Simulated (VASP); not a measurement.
# KBr (Fm-3m) in VASP: single point with PBEsol

Aim: the single point of KBr with PBEsol.

Everything below comes from runs of VASP 6.6.1. Logs are shortened: lines on timing, memory, paths and dates and some standing lists are left out, and cuts for length are marked.

## 1. The cell of the first run

Symmetry: Fm-3m, No. 225, cubic system. The conventional cell has a = 6.549 Å, b = 6.549 Å, c = 6.549 Å, α = 90.00°, β = 90.00°, γ = 90.00°. K (site symmetry m-3m) has 6 Br at 3.27 Å within 4.3 Å. Within 4.3 Å of Br (site symmetry m-3m) lie 6 K at 3.27 Å.

## 2. Single point, PBEsol

Input file INCAR:

```
SYSTEM = KBr
ALGO = Normal ; EDIFF = 1E-6
ENCUT = 520 ; GGA = PS
ISIF = 2 ; ISMEAR = 0
LASPH = .TRUE. ; LCHARG = .TRUE.
LELF = .TRUE. ; LREAL = .FALSE.
LVHAR = .TRUE. ; LWAVE = .FALSE.
NBANDS = 33 ; NELM = 100
PREC = Accurate ; SIGMA = 0.02
```

Input file KPOINTS:

```
k-points
0
G
  6 6 2
  0 0 0
```

Input file POSCAR:

```
KBr
1.0
    4.6310012817     -0.0000002865      0.0000000000
   -2.3155003928      4.0105648981      0.0000000000
    0.0000000000      0.0000000000     11.3435358270
K Br
3 3
Direct
    0.0000000000      0.0000000000      0.0000000000
    0.3333333333      0.6666666667      0.3333333333
    0.6666666667      0.3333333333      0.6666666667
    0.6666666667      0.3333333333      0.1666666667
    0.0000000000      0.0000000000      0.5000000000
    0.3333333333      0.6666666667      0.8333333333
```

Potentials or basis: VASP PAW PBE potentials, release 64 (K_sv, Br).

Run with:

```bash
> cat potpaw_PBE.64/K_sv/POTCAR potpaw_PBE.64/Br/POTCAR > POTCAR
> mpirun -np 1 vasp_std > vasp.out
```

OUTCAR:

```text
SYSTEM = KBr
   EDIFF = 1E-6
   ENCUT = 520
   GGA = PS
   ISIF = 2
   ISMEAR = 0
   LASPH = .TRUE.
   LREAL = .FALSE.
   NELM = 100
   PREC = Accurate

 ion  position               nearest neighbor table
   1  0.000  0.000  0.000-   4 3.27   6 3.27   6 3.27   4 3.27   4 3.27   6 3.27
   2  0.333  0.667  0.333-   4 3.27   4 3.27   5 3.27   4 3.27   5 3.27   5 3.27
   3  0.667  0.333  0.667-   6 3.27   6 3.27   5 3.27   6 3.27   5 3.27   5 3.27
   4  0.667  0.333  0.167-   2 3.27   2 3.27   1 3.27   2 3.27   1 3.27   1 3.27
   5  0.000  0.000  0.500-   2 3.27   3 3.27   2 3.27   3 3.27   3 3.27   2 3.27
   6  0.333  0.667  0.833-   3 3.27   3 3.27   1 3.27   3 3.27   1 3.27   1 3.27

  LATTYP: Found a hexagonal cell.
 ALAT       =     4.6310012817
 C/A-ratio  =     2.4494780150

  Lattice vectors:

 A1 = (   4.6310012817,  -0.0000002865,   0.0000000000)
 A2 = (  -2.3155003928,   4.0105648981,   0.0000000000)
 A3 = (   0.0000000000,   0.0000000000,  11.3435358270)

Analysis of symmetry for initial positions (statically):
=====================================================================
 Subroutine PRICEL returns following result:

  LATTYP: Found a face centered cubic cell.
 ALAT       =     6.5492039149

  Lattice vectors:

 A1 = (   2.3155005579,  -1.3368550614,   3.7811786086)
 A2 = (   0.0000001651,   2.6737098367,   3.7811786086)
 A3 = (  -2.3155007231,  -1.3368547753,   3.7811786098)

   3 primitive cells build up your supercell.

 Routine SETGRP: Setting up the symmetry group for a
 hexagonal supercell.

 Subroutine GETGRP returns: Found 12 space group operations
 (whereof 12 operations were pure point group operations)
 out of a pool of 24 trial point group operations.

The static configuration has the point symmetry D_3d.

Analysis of symmetry for dynamics (positions and initial velocities):
=====================================================================
 Subroutine PRICEL returns following result:

  LATTYP: Found a face centered cubic cell.
 ALAT       =     6.5492039149

  Lattice vectors:

 A1 = (   2.3155005579,  -1.3368550614,   3.7811786086)
 A2 = (   0.0000001651,   2.6737098367,   3.7811786086)
 A3 = (  -2.3155007231,  -1.3368547753,   3.7811786098)

   3 primitive cells build up your supercell.

 Routine SETGRP: Setting up the symmetry group for a
 hexagonal supercell.

 Subroutine GETGRP returns: Found 12 space group operations
 (whereof 12 operations were pure point group operations)
 out of a pool of 24 trial point group operations.

The dynamic configuration has the point symmetry D_3d.

 Subroutine INISYM returns: Found 12 space group operations
 (whereof 12 operations are pure point group operations),
 and found     3 'primitive' translations

----------------------------------------------------------------------------------------

                                     Primitive cell

  volume of cell :      70.2276

  direct lattice vectors                    reciprocal lattice vectors
     2.315500558 -1.336855061  3.781178609     0.215936016 -0.124670734  0.088155934
     0.000000165  2.673709837  3.781178609     0.000000015  0.249341442  0.088155934
    -2.315500723 -1.336854775  3.781178610    -0.215936031 -0.124670708  0.088155934

  length of vectors
     4.630986500  4.630986500  4.630986500     0.264466678  0.264466678  0.264466678

  position of ions in fractional coordinates (direct lattice)
     0.000000000  0.000000000  0.000000000
     0.500000000  0.500000000  0.500000000

  ion indices of the primitive-cell ions
   primitive index   ion index
                 1           1
                 2           4

----------------------------------------------------------------------------------------

 KPOINTS: k-points

Automatic generation of k-mesh.
 Grid dimensions read from file:
 generate k-points for:    6    6    2

 Generating k-lattice:

  Cartesian coordinates                     Fractional coordinates (reciprocal lattice)
     0.035989338  0.020778451  0.000000000     0.166666667  0.000000000  0.000000000
     0.000000003  0.041556907  0.000000000     0.000000000  0.166666667  0.000000000
     0.000000000  0.000000000  0.044077967     0.000000000  0.000000000  0.500000000

  Length of vectors
     0.041556907  0.041556907  0.044077967

  Shift w.r.t. Gamma in fractional coordinates (k-lattice)
     0.000000000  0.000000000  0.000000000

 Subroutine IBZKPT returns following result:
 ===========================================

 Found     14 irreducible k-points:

 Following reciprocal coordinates:
            Coordinates               Weight
  0.000000  0.000000  0.000000      1.000000
  0.166667  0.000000  0.000000      6.000000
  0.333333  0.000000  0.000000      6.000000
  0.500000  0.000000  0.000000      3.000000
  0.166667  0.166667  0.000000      6.000000
  0.333333  0.166667  0.000000     12.000000
  0.333333  0.333333  0.000000      2.000000
  0.000000  0.000000  0.500000      1.000000
  0.166667  0.000000  0.500000      6.000000
  0.333333  0.000000  0.500000      6.000000
  0.500000  0.000000  0.500000      3.000000
  0.166667  0.166667  0.500000      6.000000
  0.333333  0.166667  0.500000     12.000000
  0.333333  0.333333  0.500000      2.000000
   k-points           NKPTS =     14   k-points in BZ     NKDIM =     14   number of bands    NBANDS=     33
   number of dos      NEDOS =    301   number of ions     NIONS =      6
   total plane-waves  NPLWV = 108864
   dimension x,y,z NGX =    36 NGY =   36 NGZ =   84
   dimension x,y,z NGXF=    72 NGYF=   72 NGZF=  168
   ions per type =               3   3
   NGX,Y,Z   is equivalent  to a cutoff of  12.92, 12.92, 12.31 a.u.
   NGXF,Y,Z  is equivalent  to a cutoff of  25.85, 25.85, 24.62 a.u.
 SYSTEM =  KBr
   PREC   = accura    normal or accurate (medium, high low for compatibility)
   ISTART =      0    job   : 0-new  1-cont  2-samecut
   ICHARG =      2    charge: 1-file 2-atom 10-const
   ISPIN  =      1    spin polarized calculation?
   LNONCOLLINEAR =      F non collinear calculations
   LSORBIT =      F    spin-orbit coupling
   LASPH  =      T    aspherical Exc in radial PAW
   ENCUT  =  520.0 eV  38.22 Ry    6.18 a.u.   8.61  8.61 21.09*2*pi/ulx,y,z
   NELM   =    100;   NELMIN=  2; NELMDL= -5     # of ELM steps
   EDIFF  = 0.1E-05   stopping-criterion for ELM
   LREAL  =      F    real-space projection
   EDIFFG = 0.1E-04   stopping-criterion for IOM
   NSW    =      0    number of steps for IOM
   IBRION =     -1    ionic relax: 0-MD 1-quasi-New 2-CG
   NFREE  =      0    steps in history (QN), initial steepest desc. (CG)
   ISIF   =      2    stress and relaxation
   ISYM   =      2    0-nonsym 1-usesym 2-fastsym
   POTIM  = 0.5000    time-step for ionic-motion
   TEBEG  =    0.0;   TEEND  =   0.0 temperature during run
   PSTRESS=    0.0 pullay stress
   NELECT =      48.0000    total number of electrons
   NUPDOWN=      -1.0000    fix difference up-down
   EMIN   =  10.00;   EMAX   =-10.00  energy-range for DOS
   EFERMI =   0.00;   METHOD = LEGACY
   ISMEAR =     0;   SIGMA  =   0.02  broadening in eV -4-tet -1-fermi 0-gaus
   EFERMI_NEDOS =   21; number of points for ismear=-14 and -15
   IALGO  =     38    algorithm
   IMIX   =      4    mixing-type and parameters
     AMIX     =   0.40;   BMIX     =  1.00
     AMIX_MAG =   1.60;   BMIX_MAG =  1.00
  volume/ion in A,a.u.               =      35.11       236.96
  Fermi-wavevector in a.u.,A,eV,Ry     =   0.999875  1.889489 13.602419  0.999750
  Thomas-Fermi vector in A             =   2.132194
   LORBIT       =      0    0 simple, 1 ext, 2 COOP (PROOUT), +10 PAW based schemes
   GGA     = PS    functional components
   LHFCALC =     F    Hartree Fock is set to
   AEXX    =    0.0000 exact exchange contribution
   IVDW    =     0    specifies the selected vdW correction
   LEPSILON=     F    determine dielectric tensor
   LRPA    =     F    only Hartree local field effects (RPA)
 non-spin polarized calculation
 Gauss-broadening in eV      SIGMA  =   0.02
  energy-cutoff  :      520.00
  volume of cell :      210.68
 maximum number of plane-waves:      5713
 NGX is ok and might be reduce to    36

 number of electron      47.9999993 magnetization

 Free energy of the ion-electron system (eV)
  ---------------------------------------------------
  ext. energy  EPLUGINS =         0.00000000
  ---------------------------------------------------
  free energy    TOTEN  =       -19.37967916 eV

  energy without entropy =      -19.37967916  energy(sigma->0) =      -19.37967916

 E-fermi :  -1.5786     XC(G=0):  -7.6433

 val. band max:       -1.7342866474   @ k =   0.0000   0.0000   0.0000
 cond. band min:       2.6013430081   @ k =   0.0000   0.0000   0.0000
 fundamental gap:      4.3356296556
 Fermi energy:        -1.5786188568

 k-point     1 :       0.0000    0.0000    0.0000
  band No.  band energies     occupation
      1     -29.2979      2.00000
      2     -29.2929      2.00000
      3     -29.2929      2.00000
      4     -14.2007      2.00000
      5     -14.2007      2.00000
      6     -14.0701      2.00000
[... 25 lines left out ...]
     32       5.9285      0.00000
     33       6.6491      0.00000

 k-point     2 :       0.1667    0.0000    0.0000
  band No.  band energies     occupation
      1     -29.2964      2.00000
      2     -29.2920      2.00000
      3     -29.2920      2.00000
      4     -14.1777      2.00000
      5     -14.1583      2.00000
      6     -14.1105      2.00000
[... 25 lines left out ...]
     32       6.1801      0.00000
     33       6.9006      0.00000
[... 394 lines left out ...]
     32       7.1491      0.00000
     33       7.4438      0.00000

 k-point    14 :       0.3333    0.3333    0.5000
  band No.  band energies     occupation
      1     -29.2897      2.00000
      2     -29.2897      2.00000
      3     -29.2897      2.00000
      4     -14.1083      2.00000
      5     -14.1083      2.00000
      6     -14.1083      2.00000
[... 25 lines left out ...]
     32       6.8260      0.00000
     33       6.8262      0.00000

------------------------ aborting loop because EDIFF is reached ----------------------------------------

  FORCE on cell =-STRESS in cart. coord.  units (eV):
  Direction    XX          YY          ZZ          XY          YZ          ZX
  --------------------------------------------------------------------------------------
  -------------------------------------------------------------------------------------
  Total        0.0758960      0.0758960      0.0768512     -0.0000000     -0.0000000      0.0000000
  in kB        0.5771657      0.5771657      0.5844299     -0.0000000     -0.0000000      0.0000000
  external PRESSURE =       0.5795871 kB  Pullay stress =       0.0000000 kB

 VOLUME and BASIS-vectors are now :
 -----------------------------------------------------------------------------
  energy-cutoff  :      520.00
  volume of cell :      210.68
      direct lattice vectors                 reciprocal lattice vectors
     4.631001282 -0.000000286  0.000000000     0.215936031  0.124670708  0.000000000
    -2.315500393  4.010564898  0.000000000     0.000000015  0.249341442  0.000000000
     0.000000000  0.000000000 11.343535827     0.000000000  0.000000000  0.088155934

 POSITION                                       TOTAL-FORCE (eV/Angst)
 -----------------------------------------------------------------------------------
      0.00000      0.00000      0.00000        -0.000000      0.000000     -0.000000
      0.00000      2.67371      3.78118        -0.000000      0.000000     -0.000000
      2.31550      1.33685      7.56236        -0.000000     -0.000000     -0.000000
      2.31550      1.33685      1.89059         0.000000      0.000000      0.000000
      0.00000      0.00000      5.67177         0.000000     -0.000000     -0.000000
      0.00000      2.67371      9.45295        -0.000000      0.000000     -0.000000
 -----------------------------------------------------------------------------------
    total drift:                                0.000000     -0.000000      0.000000

  FREE ENERGIE OF THE ION-ELECTRON SYSTEM (eV)
  ---------------------------------------------------
  free  energy   TOTEN  =       -19.3796791567 eV

  energy  without entropy=      -19.3796791567  energy(sigma->0) =      -19.37967916
```

Run time: 76 s. Hardware: 1 thread of AMD EPYC 9R45 (Zen 5), shared host; peak memory 0.31 GiB.

What came out:

* Free energy: -19.3797 eV
* Pressure: 0.1 GPa
* Band gap on the k mesh: 4.34 eV

Levels at points of the mesh, in eV from the valence-band top:
```tsv
k point	band 21	band 22	band 23	band 24	band 25	band 26	band 27	band 28
(0.00, 0.00, 0.00)	-0.28	0.00	0.00	0.00	4.34	6.12	6.12	7.53
(0.50, 0.00, 0.00)	-0.35	-0.35	-0.30	-0.30	5.71	6.67	6.67	7.17
(0.00, 0.00, 0.50)	-0.10	-0.10	-0.10	-0.10	5.02	5.02	6.48	7.38
(0.50, 0.00, 0.50)	-0.36	-0.36	-0.32	-0.32	6.15	6.15	6.48	7.42
```

Caveat: the PAW data sets were made with another functional, which shifts forces and pressure a little.
